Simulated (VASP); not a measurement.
# Fe3Ge (P1) in VASP: a series of runs

The runs below take Fe3Ge through single point, with PBEsol.

Program: VASP 6.6.1. These are calculated values, not measurements. Logs are shortened: lines on timing, memory, paths and dates and some standing lists are left out, and cuts for length are marked.

**1. The cell of the first run**

The typed cell holds 4 atoms: a = 4.067 Å, b = 4.067 Å, c = 4.067 Å, α = 60.00°, β = 60.00°, γ = 60.00°.

**2. Single point, PBEsol, collinear spin, ferromagnetic start (atoms moved at random)**

Input file INCAR:

```
SYSTEM = Fe3Ge
ALGO = Normal ; EDIFF = 1E-7
ENCUT = 520 ; GGA = PS
ISIF = 2 ; ISMEAR = -1
ISPIN = 2 ; KPAR = 2
LASPH = .TRUE. ; LCHARG = .TRUE.
LMAXMIX = 4 ; LORBIT = 11
LREAL = .FALSE. ; LVHAR = .TRUE.
LWAVE = .FALSE. ; MAGMOM = 0 3 3 3
NBANDS = 31 ; NELM = 150
PREC = Accurate ; SIGMA = 0.05
```

Input file KPOINTS:

```
k-points
0
G
  8 8 8
  0 0 0
```

Input file POSCAR:

```
Fe3Ge
1.0
    0.0000000000      2.8755854299      2.8755854299
    2.8755854299      0.0000000000      2.8755854299
    2.8755854299      2.8755854299      0.0000000000
Ge Fe
1 3
Direct
    0.0008220000      0.0088630000      0.0018710000
    0.7528550000      0.7530080000      0.7450260000
    0.2443600000      0.2587430000      0.2513240000
    0.4993820000      0.5094600000      0.4940510000
```

Potentials or basis: VASP PAW PBE potentials, release 64 (Ge_d, Fe).

Started as:

```
> cat potpaw_PBE.64/Ge_d/POTCAR potpaw_PBE.64/Fe/POTCAR > POTCAR
> mpirun -np 2 vasp_std > vasp.out
```

OUTCAR:

```text
SYSTEM = Fe3Ge
   EDIFF = 1E-7
   ENCUT = 520
   GGA = PS
   ISIF = 2
   ISMEAR = -1
   ISPIN = 2
   LASPH = .TRUE.
   LORBIT = 11
   LREAL = .FALSE.
   NELM = 150
   PREC = Accurate

 ion  position               nearest neighbor table
   1  0.001  0.009  0.002-   3 2.47   2 2.47   2 2.47   3 2.49   3 2.49   2 2.50   3 2.51   2 2.53
                             4 2.85   4 2.85   4 2.87   4 2.88   4 2.90   4 2.90
   2  0.753  0.753  0.745-   1 2.47   1 2.47   4 2.48   4 2.48   4 2.49   1 2.50   4 2.51   1 2.53
                             3 2.84   3 2.87   3 2.87   3 2.88   3 2.88   3 2.91
   3  0.244  0.259  0.251-   1 2.47   4 2.47   4 2.49   4 2.49   1 2.49   1 2.49   1 2.51   4 2.51
                             2 2.84   2 2.87   2 2.87   2 2.88   2 2.88   2 2.91
   4  0.499  0.509  0.494-   3 2.47   2 2.48   2 2.48   3 2.49   2 2.49   3 2.49   2 2.51   3 2.51
                             1 2.85   1 2.85   1 2.87   1 2.88   1 2.90   1 2.90

  LATTYP: Found a face centered cubic cell.
 ALAT       =     5.7511708598

  Lattice vectors:

 A1 = (   0.0000000000,   2.8755854299,   2.8755854299)
 A2 = (   2.8755854299,   0.0000000000,   2.8755854299)
 A3 = (   2.8755854299,   2.8755854299,   0.0000000000)

Analysis of symmetry for initial positions (statically):
=====================================================================
 Subroutine PRICEL returns:
 Original cell was already a primitive cell.

 Routine SETGRP: Setting up the symmetry group for a
 face centered cubic supercell.

 Subroutine GETGRP returns: Found  1 space group operations
 (whereof  1 operations were pure point group operations)
 out of a pool of 48 trial point group operations.

The static configuration has the point symmetry C_1 .

Analysis of symmetry for dynamics (positions and initial velocities):
=====================================================================
 Subroutine PRICEL returns:
 Original cell was already a primitive cell.

 Routine SETGRP: Setting up the symmetry group for a
 face centered cubic supercell.

 Subroutine GETGRP returns: Found  1 space group operations
 (whereof  1 operations were pure point group operations)
 out of a pool of 48 trial point group operations.

The dynamic configuration has the point symmetry C_1 .

Analysis of structural, dynamic, and magnetic symmetry:
=====================================================================
 Subroutine PRICEL returns:
 Original cell was already a primitive cell.

 Routine SETGRP: Setting up the symmetry group for a
 face centered cubic supercell.

 Subroutine GETGRP returns: Found  1 space group operations
 (whereof  1 operations were pure point group operations)
 out of a pool of 48 trial point group operations.

The overall configuration has the point symmetry C_1 .

 Subroutine INISYM returns: Found  1 space group operations
 (whereof  1 operations are pure point group operations),
 and found     1 'primitive' translations

----------------------------------------------------------------------------------------

                                     Primitive cell

  volume of cell :      47.5564

  direct lattice vectors                    reciprocal lattice vectors
     0.000000000  2.875585430  2.875585430    -0.173877637  0.173877637  0.173877637
     2.875585430  0.000000000  2.875585430     0.173877637 -0.173877637  0.173877637
     2.875585430  2.875585430  0.000000000     0.173877637  0.173877637 -0.173877637

  length of vectors
     4.066691915  4.066691915  4.066691915     0.301164902  0.301164902  0.301164902

  position of ions in fractional coordinates (direct lattice)
     0.000822000  0.008863000  0.001871000
     0.752855000  0.753008000  0.745026000
     0.244360000  0.258743000  0.251324000
     0.499382000  0.509460000  0.494051000

  ion indices of the primitive-cell ions
   primitive index   ion index
                 1           1
                 2           2
                 3           3
                 4           4

----------------------------------------------------------------------------------------

 KPOINTS: k-points

Automatic generation of k-mesh.
 Grid dimensions read from file:
 generate k-points for:    8    8    8

 Generating k-lattice:

  Cartesian coordinates                     Fractional coordinates (reciprocal lattice)
    -0.021734705  0.021734705  0.021734705     0.125000000  0.000000000  0.000000000
     0.021734705 -0.021734705  0.021734705     0.000000000  0.125000000  0.000000000
     0.021734705  0.021734705 -0.021734705     0.000000000  0.000000000  0.125000000

  Length of vectors
     0.037645613  0.037645613  0.037645613

  Shift w.r.t. Gamma in fractional coordinates (k-lattice)
     0.000000000  0.000000000  0.000000000

 Subroutine IBZKPT returns following result:
 ===========================================

 Found    260 irreducible k-points:

 Following reciprocal coordinates:
            Coordinates               Weight
  0.000000  0.000000  0.000000      1.000000
  0.125000  0.000000  0.000000      2.000000
  0.000000  0.125000  0.000000      2.000000
  0.000000  0.000000  0.125000      2.000000
  0.125000  0.125000  0.125000      2.000000
  0.250000  0.000000  0.000000      2.000000
[... 16 lines left out ...]
  0.125000  0.000000  0.250000      2.000000
  0.125000  0.125000 -0.125000      2.000000
 [... further k-points ...]
   k-points           NKPTS =    260   k-points in BZ     NKDIM =    260   number of bands    NBANDS=     31
   number of dos      NEDOS =    301   number of ions     NIONS =      4
   total plane-waves  NPLWV =  27000
   dimension x,y,z NGX =    30 NGY =   30 NGZ =   30
   dimension x,y,z NGXF=    60 NGYF=   60 NGZF=   60
   ions per type =               1   3
   NGX,Y,Z   is equivalent  to a cutoff of  12.26, 12.26, 12.26 a.u.
   NGXF,Y,Z  is equivalent  to a cutoff of  24.53, 24.53, 24.53 a.u.
 SYSTEM =  Fe3Ge
   PREC   = accura    normal or accurate (medium, high low for compatibility)
   ISTART =      0    job   : 0-new  1-cont  2-samecut
   ICHARG =      2    charge: 1-file 2-atom 10-const
   ISPIN  =      2    spin polarized calculation?
   LNONCOLLINEAR =      F non collinear calculations
   LSORBIT =      F    spin-orbit coupling
   LASPH  =      T    aspherical Exc in radial PAW
   ENCUT  =  520.0 eV  38.22 Ry    6.18 a.u.   7.56  7.56  7.56*2*pi/ulx,y,z
   NELM   =    150;   NELMIN=  2; NELMDL= -5     # of ELM steps
   EDIFF  = 0.1E-06   stopping-criterion for ELM
   LREAL  =      F    real-space projection
   EDIFFG = 0.1E-05   stopping-criterion for IOM
   NSW    =      0    number of steps for IOM
   IBRION =     -1    ionic relax: 0-MD 1-quasi-New 2-CG
   NFREE  =      0    steps in history (QN), initial steepest desc. (CG)
   ISIF   =      2    stress and relaxation
   ISYM   =      2    0-nonsym 1-usesym 2-fastsym
   POTIM  = 0.5000    time-step for ionic-motion
   TEBEG  =    0.0;   TEEND  =   0.0 temperature during run
   PSTRESS=    0.0 pullay stress
   NELECT =      38.0000    total number of electrons
   NUPDOWN=      -1.0000    fix difference up-down
   EMIN   =  10.00;   EMAX   =-10.00  energy-range for DOS
   EFERMI =   0.00;   METHOD = LEGACY
   ISMEAR =    -1;   SIGMA  =   0.05  broadening in eV -4-tet -1-fermi 0-gaus
   EFERMI_NEDOS =   21; number of points for ismear=-14 and -15
   IALGO  =     38    algorithm
   IMIX   =      4    mixing-type and parameters
     AMIX     =   0.40;   BMIX     =  1.00
     AMIX_MAG =   1.60;   BMIX_MAG =  1.00
  volume/ion in A,a.u.               =      11.89        80.23
  Fermi-wavevector in a.u.,A,eV,Ry     =   1.519147  2.870771 31.399622  2.307807
  Thomas-Fermi vector in A             =   2.628172
   LORBIT       =     11    0 simple, 1 ext, 2 COOP (PROOUT), +10 PAW based schemes
   GGA     = PS    functional components
   LHFCALC =     F    Hartree Fock is set to
   AEXX    =    0.0000 exact exchange contribution
   IVDW    =     0    specifies the selected vdW correction
   LEPSILON=     F    determine dielectric tensor
   LRPA    =     F    only Hartree local field effects (RPA)
 spin polarized calculation
  energy-cutoff  :      520.00
  volume of cell :       47.56
 maximum number of plane-waves:      1303
   NGX = 15   NGY = 15   NGZ = 15

 number of electron      38.0000003 magnetization       5.6767828

 Free energy of the ion-electron system (eV)
  ---------------------------------------------------
  ext. energy  EPLUGINS =         0.00000000
  ---------------------------------------------------
  free energy    TOTEN  =       -32.25613406 eV

  energy without entropy =      -32.22374662  energy(sigma->0) =      -32.23994034

 E-fermi :   7.2420     XC(G=0): -13.2577

 val. band max:        7.2399769496   @ k =   0.2500  -0.3750  -0.3750
 cond. band min:       7.2490451029   @ k =  -0.2500  -0.3750  -0.2500
 fundamental gap:      0.0090681533
 Fermi energy:         7.2420259445

 spin component 1

 k-point     1 :       0.0000    0.0000    0.0000
  band No.  band energies     occupation
      1     -17.2356      1.00000
      2     -17.2352      1.00000
      3     -17.2346      1.00000
      4     -17.2082      1.00000
      5     -17.2081      1.00000
      6      -4.6759      1.00000
[... 23 lines left out ...]
     30      15.4647      0.00000
     31      15.4722      0.00000

 k-point     2 :       0.1250    0.0000    0.0000
  band No.  band energies     occupation
      1     -17.2357      1.00000
      2     -17.2349      1.00000
      3     -17.2343      1.00000
      4     -17.2078      1.00000
      5     -17.2078      1.00000
      6      -4.4803      1.00000
[... 23 lines left out ...]
     30      15.4179      0.00000
     31      15.9182      0.00000

 k-point     3 :       0.0000    0.1250    0.0000
  band No.  band energies     occupation
      1     -17.2353      1.00000
      2     -17.2352      1.00000
      3     -17.2346      1.00000
      4     -17.2078      1.00000
      5     -17.2078      1.00000
      6      -4.4798      1.00000
[... 703 lines left out ...]
     30      17.2356      0.00000
     31      17.4739      0.00000

 k-point    24 :       0.1250    0.1250   -0.1250
  band No.  band energies     occupation
      1     -17.2365      1.00000
      2     -17.2340      1.00000
      3     -17.2336      1.00000
      4     -17.2077      1.00000
      5     -17.2065      1.00000
      6      -3.9839      1.00000
[... 23 lines left out ...]
     30      17.2296      0.00000
     31      17.4754      0.00000

 [... further k-points ...]

 spin component 2

 k-point     1 :       0.0000    0.0000    0.0000
  band No.  band energies     occupation
      1     -17.2467      1.00000
      2     -17.2458      1.00000
      3     -17.2448      1.00000
      4     -17.2249      1.00000
      5     -17.2249      1.00000
      6      -4.6246      1.00000
[... 23 lines left out ...]
     30      16.0352      0.00000
     31      16.0425      0.00000

 k-point     2 :       0.1250    0.0000    0.0000
  band No.  band energies     occupation
      1     -17.2468      1.00000
      2     -17.2455      1.00000
      3     -17.2444      1.00000
      4     -17.2246      1.00000
      5     -17.2246      1.00000
      6      -4.4313      1.00000
[... 23 lines left out ...]
     30      16.1041      0.00000
     31      16.5925      0.00000

 k-point     3 :       0.0000    0.1250    0.0000
  band No.  band energies     occupation
      1     -17.2464      1.00000
      2     -17.2458      1.00000
      3     -17.2448      1.00000
      4     -17.2246      1.00000
      5     -17.2245      1.00000
      6      -4.4308      1.00000
[... 703 lines left out ...]
     30      17.8664      0.00000
     31      18.1254      0.00000

 k-point    24 :       0.1250    0.1250   -0.1250
  band No.  band energies     occupation
      1     -17.2472      1.00000
      2     -17.2446      1.00000
      3     -17.2443      1.00000
      4     -17.2245      1.00000
      5     -17.2232      1.00000
      6      -3.9399      1.00000
[... 23 lines left out ...]
     30      17.8603      0.00000
     31      18.1268      0.00000

 [... further k-points ...]

------------------------ aborting loop because EDIFF is reached ----------------------------------------

  FORCE on cell =-STRESS in cart. coord.  units (eV):
  Direction    XX          YY          ZZ          XY          YZ          ZX
  --------------------------------------------------------------------------------------
  -------------------------------------------------------------------------------------
  Total       -3.1508147     -3.1489632     -3.1551007      0.0052737      0.0175336      0.0032124
  in kB     -106.1511298   -106.0887548   -106.2955270      0.1776719      0.5907089      0.1082272
  external PRESSURE =    -106.1784705 kB  Pullay stress =       0.0000000 kB

 VOLUME and BASIS-vectors are now :
 -----------------------------------------------------------------------------
  energy-cutoff  :      520.00
  volume of cell :       47.56
      direct lattice vectors                 reciprocal lattice vectors
     0.000000000  2.875585430  2.875585430    -0.173877637  0.173877637  0.173877637
     2.875585430  0.000000000  2.875585430     0.173877637 -0.173877637  0.173877637
     2.875585430  2.875585430  0.000000000     0.173877637  0.173877637 -0.173877637

 POSITION                                       TOTAL-FORCE (eV/Angst)
 -----------------------------------------------------------------------------------
      0.03087      0.00774      0.02785        -0.170757     -0.150359     -0.108691
      4.30772      4.30728      4.33024         0.218148      0.005862      0.045061
      1.46674      1.42538      1.44672        -0.077466      0.069708      0.124534
      2.88568      2.85670      2.90101         0.030074      0.074789     -0.060903
 -----------------------------------------------------------------------------------
    total drift:                               -0.000707      0.000481     -0.001041

  FREE ENERGIE OF THE ION-ELECTRON SYSTEM (eV)
  ---------------------------------------------------
  free  energy   TOTEN  =       -32.2561340639 eV

  energy  without entropy=      -32.2237466188  energy(sigma->0) =      -32.23994034

 total charge

# of ion       s       p       d       tot
------------------------------------------
    1        1.062   1.292  10.128  12.482
    2        0.411   0.511   6.414   7.336
    3        0.411   0.511   6.414   7.336
    4        0.456   0.505   6.233   7.194
--------------------------------------------------
tot          2.340   2.818  29.189  34.347

 magnetization (x)

# of ion       s       p       d       tot
------------------------------------------
    1        0.001  -0.066  -0.010  -0.075
    2       -0.006  -0.024   1.634   1.604
    3       -0.006  -0.024   1.635   1.605
    4       -0.008  -0.024   2.572   2.541
--------------------------------------------------
tot         -0.019  -0.137   5.831   5.675
```

Run time: 4.8 min. Hardware: 2 MPI ranks of AMD EPYC 9R45 (Zen 5), shared host; peak memory 0.59 GiB.

Results:

| Item | Value |
| --- | --- |
| Free energy | -32.2561 eV |
| Pressure | -10.6 GPa |
| Largest force | 0.252 eV/Å |
| Net moment | 5.68 μB per cell |
| Site moments | Ge -0.07; Fe +1.60, +2.54 (each value once) μB |
| Valence electrons inside the program's atomic spheres | Ge 12.48; Fe 7.34, 7.19 (each value once) |

Forces in eV/Å, atoms in the order of the input:
```
Ge  -0.171 -0.150 -0.109
Fe   0.218  0.006  0.045
Fe  -0.077  0.070  0.125
Fe   0.030  0.075 -0.061
```

Stress tensor (GPa, compression positive):
```
-10.62   0.02   0.01
  0.02 -10.61   0.06
  0.01   0.06 -10.63
```

Caveat: the cell differs from its parent crystal (atoms moved at random); the cell stands under tension; the PAW data sets were made with another functional, which shifts forces and pressure a little.

**3. Single point, PBEsol, collinear spin, ferromagnetic start (atoms moved at random)**

Input file INCAR:

```
PREC = Accurate
ENCUT = 520
EDIFF = 1E-6
ISMEAR = -1
SIGMA = 0.05
LREAL = False
LASPH = True
NELM = 150
ALGO = Fast
ISIF = 2
LWAVE = False
LCHARG = True
ISPIN = 2
MAGMOM = 0 3 3 3
LORBIT = 11
LMAXMIX = 4
GGA = PS
LVHAR = True
NBANDS = 31
KPAR = 2
```

Input file KPOINTS:

```
regular mesh
0
Gamma
  8 8 8
```

POSCAR is that of step 2.

Potentials or basis: VASP PAW PBE potentials, release 64 (Ge_d, Fe).

Started as:

```
> cat potpaw_PBE.64/Ge_d/POTCAR potpaw_PBE.64/Fe/POTCAR > POTCAR
> mpirun -np 2 vasp_std > vasp.out
```

Wall time 7.2 min (2 MPI ranks of Intel Xeon Platinum 8488C (Sapphire Rapids), shared host); peak memory 0.6 GiB.

The run converged. Its results:

| Quantity | Value |
| --- | --- |
| Free energy | -32.2561 eV |
| Pressure | -10.6 GPa |
| Largest force | 0.252 eV/Å |
| Net moment | 5.68 μB per cell |
| Site moments | Ge -0.07; Fe +1.60, +2.54 (each value once) μB |
| Valence electrons inside the program's atomic spheres | Ge 12.48; Fe 7.34, 7.20 (each value once) |

Forces on the atoms (eV/Å):
```
Ge  -0.171 -0.150 -0.109
Fe   0.218  0.006  0.045
Fe  -0.078  0.070  0.125
Fe   0.030  0.075 -0.061
```

Stress tensor (GPa, compression positive):
```
-10.58   0.02   0.01
  0.02 -10.57   0.06
  0.01   0.06 -10.59
```

Levels at points of the mesh, in eV from the Fermi level:
Spin up:
```csv
k point,band 20,band 21,band 22,band 23,band 24,band 25
"(0.00, 0.00, 0.00)",-0.56,-0.56,2.08,3.81,3.82,3.83
"(0.50, 0.00, 0.00)",-0.92,-0.87,-0.56,3.09,3.21,3.28
"(0.00, 0.50, 0.00)",-0.98,-0.90,-0.63,3.10,3.19,3.24
"(0.00, 0.00, 0.50)",-0.98,-0.90,-0.63,3.12,3.18,3.24
"(0.50, 0.50, 0.50)",-0.95,-0.87,-0.59,3.11,3.19,3.26
"(0.50, 0.50, 0.00)",-0.97,-0.62,-0.57,-0.54,-0.12,3.19
"(0.00, 0.50, 0.50)",-0.97,-0.60,-0.57,-0.57,-0.12,3.19
"(0.50, 0.00, 0.50)",-0.97,-0.62,-0.57,-0.54,-0.12,3.19
```
Spin down:
| k point | band 14 | band 15 | band 16 | band 17 | band 18 | band 19 |
| --- | --- | --- | --- | --- | --- | --- |
| (0.00, 0.00, 0.00) | -1.46 | 0.64 | 0.67 | 0.71 | 1.34 | 1.34 |
| (0.50, 0.00, 0.00) | -1.31 | -0.52 | -0.35 | -0.30 | 1.00 | 1.04 |
| (0.00, 0.50, 0.00) | -1.29 | -0.58 | -0.39 | -0.32 | 0.92 | 0.99 |
| (0.00, 0.00, 0.50) | -1.29 | -0.58 | -0.39 | -0.32 | 0.92 | 0.99 |
| (0.50, 0.50, 0.50) | -1.30 | -0.54 | -0.38 | -0.29 | 0.96 | 1.03 |
| (0.50, 0.50, 0.00) | -1.30 | -0.37 | -0.37 | 0.07 | 0.52 | 0.88 |
| (0.00, 0.50, 0.50) | -1.30 | -0.38 | -0.36 | 0.07 | 0.52 | 0.87 |
| (0.50, 0.00, 0.50) | -1.30 | -0.38 | -0.37 | 0.07 | 0.52 | 0.88 |

Caveat: the cell differs from its parent crystal (atoms moved at random); the cell stands under tension; the PAW data sets were made with another functional, which shifts forces and pressure a little.
